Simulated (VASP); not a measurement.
Here is a VASP 6.6.1 calculation.

INCAR

```
PREC = Accurate
ENCUT = 400
EDIFF = 1E-6
ISMEAR = 1
SIGMA = 0.1
LREAL = F
LASPH = T
NELM = 120
ALGO = Normal
ISIF = 2
LWAVE = F
LCHARG = F
LDIPOL = T
IDIPOL = 3
DIPOL = 0.5 0.5 0.661
GGA = CA
NBANDS = 30
GGA_COMPAT = F
NELMDL = -8
```

The input KPOINTS:

```
Automatic mesh
0
Gamma
  15 15 1
```

POSCAR

```
Ag
1.0
    1.4417098911      2.4971147812      0.0000000000
   -2.8834197822      0.0000000000      0.0000000000
    0.0000000000      0.0000000000     29.4401730870
Ag
4
Direct
    0.6666666667      0.3333333333      0.5456749272
    0.3333333333      0.6666666667      0.6223992705
    0.0000000000      1.0000000000      0.6997044246
    0.6666666667      0.3333333333      0.7761689171
```

Potentials or basis: VASP PAW LDA potentials, release 64 (Ag).

The run is started by

```console
$ cat potpaw_LDA.64/Ag/POTCAR > POTCAR
$ mpirun -np 1 vasp_std > vasp.out
```

Task: Estimate the largest force.

Result: 0.037 eV/Å.

Task: What does it give for the band gap on the k mesh?

Result: Zero (bands 22 and 23 overlap by 6.36 eV).

Forces on the atoms (eV/Å):
```
Ag   0.000  0.000  0.037
Ag   0.000  0.000 -0.018
Ag   0.000  0.000 -0.012
Ag   0.000  0.000 -0.006
```

Time and hardware: the LDA single point behind this (4 atoms in its input) needed 3.5 min (wall time) on one MPI rank of Intel Xeon 8481C. The host was shared, so the time is rough.
